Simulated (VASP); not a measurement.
# AuI3 (Pm-3m) in VASP: a series of runs, part 2 of 2

VASP 6.6.1.

**4. Single point, PBE (45.20 Å³/atom)**

This run uses another cell than the first one, of 45.20 Å³/atom.

The input, INCAR:

```
SYSTEM = AuI3
ALGO = Normal
EDIFF = 1E-6
ENCUT = 520
GGA = PE
ISIF = 2
ISMEAR = 0
LASPH = .TRUE.
LCHARG = .FALSE.
LREAL = .FALSE.
LWAVE = .FALSE.
NBANDS = 24
NELM = 100
PREC = Accurate
SIGMA = 0.05
```

The input, KPOINTS:

```
k-points
0
G
  6 6 6
  0 0 0
```

The input, POSCAR:

```
AuI3
1.0
    5.6547593013      0.0000000000      0.0000000000
    0.0000000000      5.6547593013      0.0000000000
    0.0000000000      0.0000000000      5.6547593013
Au I
1 3
Direct
    0.0000000000      0.0000000000      0.0000000000
    0.5000000000      0.0000000000      0.0000000000
    0.0000000000      0.0000000000      0.5000000000
    0.0000000000      0.5000000000      0.0000000000
```

Potentials or basis: VASP PAW PBE potentials, release 64 (Au, I).

Started as:

```bash
> cat potpaw_PBE.64/Au/POTCAR potpaw_PBE.64/I/POTCAR > POTCAR
> mpirun -np 1 vasp_std > vasp.out
```

OUTCAR:

```text
SYSTEM = AuI3
   EDIFF = 1E-6
   ENCUT = 520
   GGA = PE
   ISIF = 2
   ISMEAR = 0
   LASPH = .TRUE.
   LREAL = .FALSE.
   NELM = 100
   PREC = Accurate

 ion  position               nearest neighbor table
   1  0.000  0.000  0.000-   2 2.83   3 2.83   4 2.83   3 2.83   4 2.83   2 2.83
   2  0.500  0.000  0.000-   1 2.83   1 2.83
   3  0.000  0.000  0.500-   1 2.83   1 2.83
   4  0.000  0.500  0.000-   1 2.83   1 2.83

  LATTYP: Found a simple cubic cell.
 ALAT       =     5.6547593013

  Lattice vectors:

 A1 = (   5.6547593013,   0.0000000000,   0.0000000000)
 A2 = (   0.0000000000,   5.6547593013,   0.0000000000)
 A3 = (   0.0000000000,   0.0000000000,   5.6547593013)

Analysis of symmetry for initial positions (statically):
=====================================================================
 Subroutine PRICEL returns:
 Original cell was already a primitive cell.

 Routine SETGRP: Setting up the symmetry group for a
 simple cubic supercell.

 Subroutine GETGRP returns: Found 48 space group operations
 (whereof 48 operations were pure point group operations)
 out of a pool of 48 trial point group operations.

The static configuration has the point symmetry O_h .

Analysis of symmetry for dynamics (positions and initial velocities):
=====================================================================
 Subroutine PRICEL returns:
 Original cell was already a primitive cell.

 Routine SETGRP: Setting up the symmetry group for a
 simple cubic supercell.

 Subroutine GETGRP returns: Found 48 space group operations
 (whereof 48 operations were pure point group operations)
 out of a pool of 48 trial point group operations.

The dynamic configuration has the point symmetry O_h .
[... 110 lines left out ...]
   NUPDOWN=      -1.0000    fix difference up-down
   EMIN   =  10.00;   EMAX   =-10.00  energy-range for DOS
   EFERMI =   0.00;   METHOD = LEGACY
   ISMEAR =     0;   SIGMA  =   0.05  broadening in eV -4-tet -1-fermi 0-gaus
   EFERMI_NEDOS =   21; number of points for ismear=-14 and -15
   IALGO  =     38    algorithm
   IMIX   =      4    mixing-type and parameters
     AMIX     =   0.40;   BMIX     =  1.00
     AMIX_MAG =   1.60;   BMIX_MAG =  1.00
  volume/ion in A,a.u.               =      45.20       305.06
  Fermi-wavevector in a.u.,A,eV,Ry     =   0.919131  1.736906 11.494224  0.844802
  Thomas-Fermi vector in A             =   2.044290
   LORBIT       =      0    0 simple, 1 ext, 2 COOP (PROOUT), +10 PAW based schemes
   GGA     = PE    functional components
   LHFCALC =     F    Hartree Fock is set to
   AEXX    =    0.0000 exact exchange contribution
   IVDW    =     0    specifies the selected vdW correction
   LEPSILON=     F    determine dielectric tensor
   LRPA    =     F    only Hartree local field effects (RPA)
 non-spin polarized calculation
 Gauss-broadening in eV      SIGMA  =   0.05
  energy-cutoff  :      520.00
  volume of cell :      180.82
 maximum number of plane-waves:      4945
   NGX = 21   NGY = 21   NGZ = 21

 number of electron      32.0000007 magnetization

 Free energy of the ion-electron system (eV)
  ---------------------------------------------------
  ext. energy  EPLUGINS =         0.00000000
  ---------------------------------------------------
  free energy    TOTEN  =        -7.29090616 eV

  energy without entropy =       -7.27998060  energy(sigma->0) =       -7.28544338

 E-fermi :   1.0947     XC(G=0):  -7.3624

 val. band max:        1.0917142755   @ k =   0.5000   0.5000   0.3333
 cond. band min:       1.1020928873   @ k =   0.5000   0.3333   0.0000
 fundamental gap:      0.0103786118
 Fermi energy:         1.0947346607

 k-point     1 :       0.0000    0.0000    0.0000
  band No.  band energies     occupation
      1     -11.3252      2.00000
      2     -10.4318      2.00000
      3     -10.4318      2.00000
      4      -2.5169      2.00000
      5      -2.5169      2.00000
      6      -2.5169      2.00000
[... 529 lines left out ...]
     23      10.0272      0.00000
     24      10.0272      0.00000

------------------------ aborting loop because EDIFF is reached ----------------------------------------

  FORCE on cell =-STRESS in cart. coord.  units (eV):
  Direction    XX          YY          ZZ          XY          YZ          ZX
  --------------------------------------------------------------------------------------
  -------------------------------------------------------------------------------------
  Total        0.5365761      0.5365761      0.5365761     -0.0000000      0.0000000      0.0000000
  in kB        4.7544414      4.7544414      4.7544414     -0.0000000      0.0000000      0.0000000
  external PRESSURE =       4.7544414 kB  Pullay stress =       0.0000000 kB

 VOLUME and BASIS-vectors are now :
 -----------------------------------------------------------------------------
  energy-cutoff  :      520.00
  volume of cell :      180.82
      direct lattice vectors                 reciprocal lattice vectors
     5.654759301  0.000000000  0.000000000     0.176842187  0.000000000  0.000000000
     0.000000000  5.654759301  0.000000000     0.000000000  0.176842187  0.000000000
     0.000000000  0.000000000  5.654759301     0.000000000  0.000000000  0.176842187

 POSITION                                       TOTAL-FORCE (eV/Angst)
 -----------------------------------------------------------------------------------
      0.00000      0.00000      0.00000         0.000000      0.000000      0.000000
      2.82738      0.00000      0.00000         0.000000      0.000000      0.000000
      0.00000      0.00000      2.82738         0.000000      0.000000      0.000000
      0.00000      2.82738      0.00000         0.000000      0.000000      0.000000
 -----------------------------------------------------------------------------------
    total drift:                               -0.000000     -0.000000     -0.000000

  FREE ENERGIE OF THE ION-ELECTRON SYSTEM (eV)
  ---------------------------------------------------
  free  energy   TOTEN  =        -7.2909061567 eV

  energy  without entropy=       -7.2799805974  energy(sigma->0) =       -7.28544338
```

OSZICAR:

```text
N       E                     dE             d eps       ncg     rms          rms(c)
DAV:   1     0.188357996456E+03    0.18836E+03   -0.12201E+04   960   0.108E+03
DAV:   2     0.412221623040E+01   -0.18424E+03   -0.17265E+03  1272   0.188E+02
DAV:   3    -0.836058076917E+01   -0.12483E+02   -0.12326E+02  1232   0.521E+01
DAV:   4    -0.866375710151E+01   -0.30318E+00   -0.30309E+00  1328   0.878E+00
DAV:   5    -0.866692390541E+01   -0.31668E-02   -0.31664E-02  1200   0.105E+00    0.101E+01
DAV:   6    -0.748867009510E+01    0.11783E+01   -0.64307E+00  1096   0.265E+01    0.116E+01
DAV:   7    -0.732137758722E+01    0.16729E+00   -0.87948E-01  1048   0.751E+00    0.548E+00
DAV:   8    -0.729991884117E+01    0.21459E-01   -0.25013E-01  1096   0.371E+00    0.152E+00
DAV:   9    -0.729123292852E+01    0.86859E-02   -0.41553E-02  1184   0.172E+00    0.842E-01
DAV:  10    -0.729173752455E+01   -0.50460E-03   -0.16907E-03  1136   0.352E-01    0.445E-01
DAV:  11    -0.729096116651E+01    0.77636E-03   -0.95900E-04  1008   0.310E-01    0.904E-02
DAV:  12    -0.729092028247E+01    0.40884E-04   -0.58674E-04  1080   0.167E-01    0.845E-02
DAV:  13    -0.729091207015E+01    0.82123E-05   -0.40258E-05  1176   0.429E-02    0.474E-02
DAV:  14    -0.729090944696E+01    0.26232E-05   -0.43294E-06   944   0.976E-03    0.333E-02
DAV:  15    -0.729090692780E+01    0.25192E-05   -0.92736E-06  1008   0.225E-02    0.269E-02
DAV:  16    -0.729090615669E+01    0.77111E-06   -0.11280E-06   824   0.589E-03
   1 F= -.72909062E+01 E0= -.72854434E+01  d E =-.109256E-01
```

Wall time 40 s (1 thread of Intel Xeon 6975P-C (Granite Rapids), shared host); peak memory 0.29 GiB.

Results:

| Quantity | Value |
| --- | --- |
| Free energy | -7.2909 eV |
| Pressure | 0.5 GPa |
| Band gap on the k mesh | zero (bands 16 and 17 overlap by 2.28 eV) |

Caveat: spin-orbit coupling is left out, which moves the levels of the heavy elements.

**5. Single point, PBE (46.13 Å³/atom)**

This run uses another cell than the first one, of 46.13 Å³/atom.

The input, INCAR:

```
SYSTEM = AuI3
ALGO = Normal
EDIFF = 1E-6
ENCUT = 520
GGA = PE
ISIF = 2
ISMEAR = 0
LASPH = .True.
LCHARG = .False.
LREAL = .False.
LWAVE = .False.
NBANDS = 24
NELM = 100
PREC = Accurate
SIGMA = 0.05
```

The input, KPOINTS:

```
k-points
0
Gamma
  6 6 6
  0 0 0
```

The input, POSCAR:

```
AuI3
1.0
    5.6929682935      0.0000000000      0.0000000000
    0.0000000000      5.6929682935      0.0000000000
    0.0000000000      0.0000000000      5.6929682935
Au I
1 3
Direct
    0.0000000000      0.0000000000      0.0000000000
    0.5000000000      0.0000000000      0.0000000000
    0.0000000000      0.0000000000      0.5000000000
    0.0000000000      0.5000000000      0.0000000000
```

Started as:

```bash
> cat potpaw_PBE.64/Au/POTCAR potpaw_PBE.64/I/POTCAR > POTCAR
> mpirun -np 1 vasp_std > vasp.out
```

It took 34 s on 1 thread of Intel Xeon 6975P-C (Granite Rapids), shared host; peak memory 0.29 GiB.

It converged, with:

```
Free energy            : -7.2954 eV
Pressure               : -0.1 GPa
Band gap on the k mesh : zero (bands 16 and 17 overlap by 2.19 eV)
```

Levels at points of the mesh, in eV from the Fermi level:
| k point | band 12 | band 13 | band 14 | band 15 | band 16 | band 17 | band 18 | band 19 | band 20 | band 21 |
| --- | --- | --- | --- | --- | --- | --- | --- | --- | --- | --- |
| (0.00, 0.00, 0.00) | -0.69 | -0.69 | -0.69 | -0.39 | -0.39 | -0.39 | -0.28 | 5.00 | 6.88 | 6.88 |
| (0.50, 0.00, 0.00) | -1.50 | -0.87 | -0.61 | -0.61 | -0.50 | -0.50 | 3.73 | 6.22 | 6.33 | 7.65 |
| (0.50, 0.50, 0.00) | -1.18 | -1.18 | -0.59 | -0.59 | 0.19 | 1.67 | 5.17 | 5.90 | 5.90 | 7.01 |
| (0.50, 0.50, 0.50) | -1.30 | 0.20 | 0.20 | 0.20 | 1.69 | 1.69 | 5.13 | 5.13 | 5.13 | 5.33 |

Caveat: spin-orbit coupling is left out, which moves the levels of the heavy elements.

**6. Single point, PBEsol**

This run uses another cell than the first one, of 46.13 Å³/atom.

The input, INCAR:

```
SYSTEM = AuI3
ALGO = Normal ; EDIFF = 1E-6
ENCUT = 520 ; GGA = PS
ISIF = 2 ; ISMEAR = 0
LASPH = .TRUE. ; LCHARG = .FALSE.
LREAL = .FALSE. ; LWAVE = .FALSE.
NBANDS = 24 ; NELM = 80
PREC = Accurate ; SIGMA = 0.05
```

The input, KPOINTS:

```
k-points
0
G
  6 6 6
  0 0 0
```

POSCAR is that of step 5.

Potentials or basis: VASP PAW PBE potentials, release 64 (Au, I).

Started as:

```bash
> cat potpaw_PBE.64/Au/POTCAR potpaw_PBE.64/I/POTCAR > POTCAR
> mpirun -np 1 vasp_std > vasp.out
```

Wall time 35 s (1 thread of Intel Xeon 6975P-C (Granite Rapids), shared host); peak memory 0.29 GiB.

It converged, with:

* Free energy: -8.5235 eV
* Pressure: -1.7 GPa
* Band gap on the k mesh: zero (bands 16 and 17 overlap by 2.18 eV)

Levels at points of the mesh, in eV from the Fermi level:
```csv
k point,band 12,band 13,band 14,band 15,band 16,band 17,band 18,band 19,band 20,band 21
"(0.00, 0.00, 0.00)",-0.69,-0.69,-0.69,-0.39,-0.39,-0.39,-0.35,4.98,6.81,6.81
"(0.50, 0.00, 0.00)",-1.51,-0.87,-0.61,-0.61,-0.50,-0.50,3.70,6.20,6.26,7.63
"(0.50, 0.50, 0.00)",-1.20,-1.20,-0.59,-0.59,0.20,1.67,5.13,5.82,5.82,7.07
"(0.50, 0.50, 0.50)",-1.30,0.21,0.21,0.21,1.68,1.68,5.03,5.03,5.03,5.35
```

Caveat: the PAW data sets were made with another functional, which shifts forces and pressure a little; spin-orbit coupling is left out, which moves the levels of the heavy elements.

**7. Summary**

| level | cell | gap on the mesh (eV) | pressure (GPa) |
| --- | --- | --- | --- |
| PBE | a = 5.587 Å, 4 atoms | none | 1.7 |
| PBE | a = 5.616 Å, 4 atoms | none | 1.1 |
| PBE | a = 5.655 Å, 4 atoms | none | 0.5 |
| PBE | a = 5.693 Å, 4 atoms | none | -0.1 |
| PBEsol | a = 5.693 Å, 4 atoms | none | -1.7 |

Alike in all rows: task single point; potentials or basis VASP PAW PBE potentials, release 64 (Au, I); no spin polarisation; k mesh 6 × 6 × 6; cutoff (eV) 520; smearing gaussian 0.05 eV.

Caveats: spin-orbit coupling is left out, which moves the levels of the heavy elements; the PAW data sets were made with another functional, which shifts forces and pressure a little (at least some runs).

Absolute energies hang on the potentials; compare differences alone.

The gap in the log of VASP goes by the Fermi energy; the results here count the filled bands.